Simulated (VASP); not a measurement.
# TaC (Fm-3m) in VASP: further runs, part 2 of 2

VASP 6.6.1. Earlier steps stand in the parts before.

### 4 Single point, LDA (volume scaled by 1.06)

File INCAR:

```
PREC     = Accurate       # precision mode
ENCUT    = 600            # plane-wave cutoff, eV
EDIFF    = 1E-6           # SCF threshold, eV
ISMEAR   = -1             # smearing method
SIGMA    = 0.05           # smearing width, eV
LREAL    = False          # projectors in reciprocal space
LASPH    = True           # aspherical terms in the spheres
NELM     = 120            # most SCF steps
ALGO     = Normal         # electronic algorithm
ISIF     = 2              # what is computed and relaxed
LWAVE    = False          # write WAVECAR
LCHARG   = False          # write CHGCAR
NBANDS   = 14             # bands
GGA_COMPAT= False
```

File KPOINTS:

```
Automatic mesh
0
Gamma
  10 10 10
```

File POSCAR:

```
TaC
1.0
    0.0000000000      2.2665993042      2.2665993042
    2.2665993042      0.0000000000      2.2665993042
    2.2665993042      2.2665993042      0.0000000000
Ta C
1 1
Direct
    0.0000000000      0.0000000000      0.0000000000
    0.5000000000      0.5000000000      0.5000000000
```

Potentials or basis: VASP PAW LDA potentials, release 64 (Ta_pv, C).

Started as:

```bash
$ cat potpaw_LDA.64/Ta_pv/POTCAR potpaw_LDA.64/C/POTCAR > POTCAR
$ mpirun -np 1 vasp_std > vasp.out
```

OUTCAR:

```text
PREC = Accurate
   ENCUT = 600
   EDIFF = 1E-6
   ISMEAR = -1
   LREAL = False
   LASPH = True
   NELM = 120
   ISIF = 2

 ion  position               nearest neighbor table
   1  0.000  0.000  0.000-   2 2.27   2 2.27   2 2.27   2 2.27   2 2.27   2 2.27
   2  0.500  0.500  0.500-   1 2.27   1 2.27   1 2.27   1 2.27   1 2.27   1 2.27

  LATTYP: Found a face centered cubic cell.
 ALAT       =     4.5331986084

  Lattice vectors:

 A1 = (   0.0000000000,   2.2665993042,   2.2665993042)
 A2 = (   2.2665993042,   0.0000000000,   2.2665993042)
 A3 = (   2.2665993042,   2.2665993042,   0.0000000000)

Analysis of symmetry for initial positions (statically):
=====================================================================
 Subroutine PRICEL returns:
 Original cell was already a primitive cell.

 Routine SETGRP: Setting up the symmetry group for a
 face centered cubic supercell.

 Subroutine GETGRP returns: Found 48 space group operations
 (whereof 48 operations were pure point group operations)
 out of a pool of 48 trial point group operations.

The static configuration has the point symmetry O_h .

Analysis of symmetry for dynamics (positions and initial velocities):
[... 168 lines left out ...]
      1     -27.2345      2.00000
      2     -27.2345      2.00000
      3     -27.2345      2.00000
      4      -6.4918      2.00000
      5       6.4905      2.00000
      6       6.4905      2.00000
      7       6.4905      2.00000
      8       7.3683      1.99737
      9       7.3683      1.99737
     10       7.3683      1.99737
     11       8.3329      0.00001
     12       8.3329      0.00001
     13      13.9066      0.00000
     14      17.8360      0.00000
[... 377 lines left out ...]
      1     -27.6722      2.00000
      2     -27.4132      2.00000
      3     -27.3951      2.00000
      4      -4.2114      2.00000
      5       2.0039      2.00000
      6       3.6802      2.00000
      7       5.1982      2.00000
      8       6.0286      2.00000
      9      10.2676      0.00000
     10      11.4340      0.00000
     11      11.6646      0.00000
     12      14.4847      0.00000
     13      17.3535      0.00000
     14      19.3323      0.00000

 [... further k-points ...]
[... 5 lines left out ...]
  --------------------------------------------------------------------------------------
  -------------------------------------------------------------------------------------
  Total       -3.3618557     -3.3618557     -3.3618557      0.0000000     -0.0000000      0.0000000
  in kB     -231.2785746   -231.2785746   -231.2785746      0.0000000     -0.0000000      0.0000000
  external PRESSURE =    -231.2785746 kB  Pullay stress =       0.0000000 kB

 VOLUME and BASIS-vectors are now :
 -----------------------------------------------------------------------------
  energy-cutoff  :      600.00
  volume of cell :       23.29
      direct lattice vectors                 reciprocal lattice vectors
     0.000000000  2.266599304  2.266599304    -0.220594791  0.220594791  0.220594791
     2.266599304  0.000000000  2.266599304     0.220594791 -0.220594791  0.220594791
     2.266599304  2.266599304  0.000000000     0.220594791  0.220594791 -0.220594791

 POSITION                                       TOTAL-FORCE (eV/Angst)
 -----------------------------------------------------------------------------------
      0.00000      0.00000      0.00000         0.000000     -0.000000     -0.000000
      2.26660      2.26660      2.26660        -0.000000      0.000000      0.000000
 -----------------------------------------------------------------------------------
    total drift:                                0.000000      0.000000      0.000000

  FREE ENERGIE OF THE ION-ELECTRON SYSTEM (eV)
  ---------------------------------------------------
  free  energy   TOTEN  =       -24.1744748426 eV

  energy  without entropy=      -24.1718998096  energy(sigma->0) =      -24.17318733
```

OSZICAR:

```text
N       E                     dE             d eps       ncg     rms          rms(c)
DAV:   1     0.843981019442E+02    0.84398E+02   -0.84996E+03  1316   0.117E+03
DAV:   2    -0.246546654675E+02   -0.10905E+03   -0.10376E+03  1640   0.299E+02
DAV:   3    -0.276546130491E+02   -0.29999E+01   -0.29749E+01  1580   0.434E+01
DAV:   4    -0.276739245354E+02   -0.19311E-01   -0.19308E-01  1490   0.397E+00
DAV:   5    -0.276740398883E+02   -0.11535E-03   -0.11535E-03  1588   0.294E-01    0.221E+01
DAV:   6    -0.242877028615E+02    0.33863E+01   -0.81038E+00  1510   0.249E+01    0.767E+00
DAV:   7    -0.242150239940E+02    0.72679E-01   -0.45142E-01  1700   0.504E+00    0.532E+00
DAV:   8    -0.241809906419E+02    0.34033E-01   -0.15474E-01  1568   0.277E+00    0.126E+00
DAV:   9    -0.241745886736E+02    0.64020E-02   -0.14791E-02  1568   0.774E-01    0.126E-01
DAV:  10    -0.241744943003E+02    0.94373E-04   -0.82311E-04  1622   0.292E-01    0.416E-02
DAV:  11    -0.241744748729E+02    0.19427E-04   -0.55060E-05  1592   0.607E-02    0.665E-03
DAV:  12    -0.241744748426E+02    0.30217E-07   -0.41029E-06  1454   0.166E-02
   1 F= -.24174475E+02 E0= -.24173187E+02  d E =-.257503E-02
```

stdout:

```text
POSCAR found type information on POSCAR TaC
 POSCAR found :  2 types and       2 ions
 scaLAPACK will be used
 LDA part: xc-table for (Slater(with rela. corr.)+CA(PZ))
 , standard interpolation
 POSCAR, INCAR and KPOINTS ok, starting setup
 FFT: planning ... GRIDC
 FFT: planning ... GRID_SOFT
 FFT: planning ... GRID
 WAVECAR not read
 entering main loop
```

Run time: 18 s. Hardware: 1 thread of Intel Xeon Platinum 8488C (Sapphire Rapids), shared host; peak memory 0.15 GiB.

What came out:

* Free energy: -24.1745 eV
* Pressure: -23.1 GPa

Caveat: spin-orbit coupling is left out, which moves the levels of the heavy elements.

### 5 Single point, PBEsol (volume scaled by 0.98)

File INCAR:

```
PREC = Accurate
ENCUT = 600
EDIFF = 1E-6
ISMEAR = -1
SIGMA = 0.05
LREAL = F
LASPH = T
NELM = 120
ALGO = Normal
ISIF = 2
LWAVE = F
LCHARG = F
GGA = PS
NBANDS = 14
GGA_COMPAT = F
```

KPOINTS is that of step 4.

File POSCAR:

```
TaC
1.0
    0.0000000000      2.2080800874      2.2080800874
    2.2080800874      0.0000000000      2.2080800874
    2.2080800874      2.2080800874      0.0000000000
Ta C
1 1
Direct
    0.0000000000      0.0000000000      0.0000000000
    0.5000000000      0.5000000000      0.5000000000
```

Potentials or basis: VASP PAW PBE potentials, release 64 (Ta_pv, C).

Started as:

```bash
$ cat potpaw_PBE.64/Ta_pv/POTCAR potpaw_PBE.64/C/POTCAR > POTCAR
$ mpirun -np 1 vasp_std > vasp.out
```

OUTCAR:

```text
PREC = Accurate
   ENCUT = 600
   EDIFF = 1E-6
   ISMEAR = -1
   LREAL = F
   LASPH = T
   NELM = 120
   ISIF = 2
   GGA = PS

 ion  position               nearest neighbor table
   1  0.000  0.000  0.000-   2 2.21   2 2.21   2 2.21   2 2.21   2 2.21   2 2.21
   2  0.500  0.500  0.500-   1 2.21   1 2.21   1 2.21   1 2.21   1 2.21   1 2.21

  LATTYP: Found a face centered cubic cell.
 ALAT       =     4.4161601748

  Lattice vectors:

 A1 = (   0.0000000000,   2.2080800874,   2.2080800874)
 A2 = (   2.2080800874,   0.0000000000,   2.2080800874)
 A3 = (   2.2080800874,   2.2080800874,   0.0000000000)

Analysis of symmetry for initial positions (statically):
=====================================================================
 Subroutine PRICEL returns:
 Original cell was already a primitive cell.

 Routine SETGRP: Setting up the symmetry group for a
 face centered cubic supercell.

 Subroutine GETGRP returns: Found 48 space group operations
 (whereof 48 operations were pure point group operations)
 out of a pool of 48 trial point group operations.

The static configuration has the point symmetry O_h .

[... 166 lines left out ...]

 k-point     1 :       0.0000    0.0000    0.0000
  band No.  band energies     occupation
      1     -26.4029      2.00000
      2     -26.4029      2.00000
      3     -26.4029      2.00000
      4      -6.4641      2.00000
      5       7.1020      2.00000
      6       7.1020      2.00000
      7       7.1020      2.00000
      8       8.0550      1.99908
      9       8.0550      1.99908
     10       8.0550      1.99908
     11       9.1794      0.00000
     12       9.1794      0.00000
     13      15.4334      0.00000
     14      18.5475      0.00000
[... 377 lines left out ...]
      1     -26.9857      2.00000
      2     -26.6390      2.00000
      3     -26.6145      2.00000
      4      -4.0306      2.00000
      5       2.3988      2.00000
      6       4.0244      2.00000
      7       5.7756      2.00000
      8       6.6516      2.00000
      9      11.3592      0.00000
     10      12.6880      0.00000
     11      12.9172      0.00000
     12      16.0774      0.00000
     13      19.1889      0.00000
     14      20.8436      0.00000

 [... further k-points ...]
[... 5 lines left out ...]
  --------------------------------------------------------------------------------------
  -------------------------------------------------------------------------------------
  Total        0.8616919      0.8616919      0.8616919      0.0000000      0.0000000     -0.0000000
  in kB       64.1192063     64.1192063     64.1192063      0.0000000      0.0000000     -0.0000000
  external PRESSURE =      64.1192063 kB  Pullay stress =       0.0000000 kB

 VOLUME and BASIS-vectors are now :
 -----------------------------------------------------------------------------
  energy-cutoff  :      600.00
  volume of cell :       21.53
      direct lattice vectors                 reciprocal lattice vectors
     0.000000000  2.208080087  2.208080087    -0.226441062  0.226441062  0.226441062
     2.208080087  0.000000000  2.208080087     0.226441062 -0.226441062  0.226441062
     2.208080087  2.208080087  0.000000000     0.226441062  0.226441062 -0.226441062

 POSITION                                       TOTAL-FORCE (eV/Angst)
 -----------------------------------------------------------------------------------
      0.00000      0.00000      0.00000         0.000000      0.000000     -0.000000
      2.20808      2.20808      2.20808        -0.000000     -0.000000      0.000000
 -----------------------------------------------------------------------------------
    total drift:                                0.000000      0.000000      0.000000

  FREE ENERGIE OF THE ION-ELECTRON SYSTEM (eV)
  ---------------------------------------------------
  free  energy   TOTEN  =       -23.5270864714 eV

  energy  without entropy=      -23.5248804849  energy(sigma->0) =      -23.52598348
```

OSZICAR:

```text
N       E                     dE             d eps       ncg     rms          rms(c)
DAV:   1     0.877929464513E+02    0.87793E+02   -0.86337E+03  1316   0.118E+03
DAV:   2    -0.239274637685E+02   -0.11172E+03   -0.10662E+03  1616   0.309E+02
DAV:   3    -0.267470672717E+02   -0.28196E+01   -0.28026E+01  1592   0.441E+01
DAV:   4    -0.267633487951E+02   -0.16282E-01   -0.16278E-01  1496   0.363E+00
DAV:   5    -0.267634256426E+02   -0.76847E-04   -0.76846E-04  1520   0.240E-01    0.260E+01
DAV:   6    -0.235894723727E+02    0.31740E+01   -0.65301E+00  1544   0.241E+01    0.978E+00
DAV:   7    -0.235605208571E+02    0.28952E-01   -0.44786E-01  1688   0.474E+00    0.633E+00
DAV:   8    -0.235330934286E+02    0.27427E-01   -0.10074E-01  1580   0.232E+00    0.140E+00
DAV:   9    -0.235271447992E+02    0.59486E-02   -0.13279E-02  1478   0.747E-01    0.121E-01
DAV:  10    -0.235271026783E+02    0.42121E-04   -0.71166E-04  1808   0.303E-01    0.319E-02
DAV:  11    -0.235270867522E+02    0.15926E-04   -0.37073E-05  1438   0.621E-02    0.707E-03
DAV:  12    -0.235270864714E+02    0.28072E-06   -0.33765E-06  1626   0.164E-02
   1 F= -.23527086E+02 E0= -.23525983E+02  d E =-.220599E-02
```

stdout:

```text
POSCAR found type information on POSCAR TaC
 POSCAR found :  2 types and       2 ions
 scaLAPACK will be used
 -----------------------------------------------------------------------------
|                                                                             |
|                                                                             |
|     You enforced a specific xc type in the INCAR file but a different       |
|     I HOPE YOU KNOW WHAT YOU ARE DOING!                                     |
|                                                                             |
 -----------------------------------------------------------------------------

 LDA part: xc-table for (Slater+PW92), standard interpolation
 POSCAR, INCAR and KPOINTS ok, starting setup
 FFT: planning ... GRIDC
 FFT: planning ... GRID_SOFT
 FFT: planning ... GRID
 WAVECAR not read
 entering main loop
```

It took 25 s on 1 thread of Intel Xeon Platinum 8488C (Sapphire Rapids), shared host; peak memory 0.17 GiB.

Results:

```
Free energy : -23.5271 eV
Pressure    : 6.4 GPa
```

Caveat: the PAW data sets were made with another functional, which shifts forces and pressure a little; spin-orbit coupling is left out, which moves the levels of the heavy elements.

### 6 The runs side by side

| level | potentials or basis | cell | gap on the mesh (eV) | pressure (GPa) |
| --- | --- | --- | --- | --- |
| LDA | VASP PAW LDA potentials, release 64 (Ta_pv, C) | a = 3.165 Å, angles 60.0°, 2 atoms | none | -12.3 |
| LDA | VASP PAW LDA potentials, release 64 (Ta_pv, C) | a = 3.185 Å, angles 60.0°, 2 atoms | none | -18.0 |
| LDA | VASP PAW LDA potentials, release 64 (Ta_pv, C) | a = 3.205 Å, angles 60.0°, 2 atoms | none | -23.1 |
| PBEsol | VASP PAW PBE potentials, release 64 (Ta_pv, C) | a = 3.123 Å, angles 60.0°, 2 atoms | none | 6.4 |

Alike in all rows: task single point; no spin polarisation; k mesh 10 × 10 × 10; cutoff (eV) 600; smearing fermi-dirac 0.05 eV.

Caveats: spin-orbit coupling is left out, which moves the levels of the heavy elements; the PAW data sets were made with another functional, which shifts forces and pressure a little (some runs).

Total energies depend on the potentials used, so only differences within one code and one set of settings carry meaning.
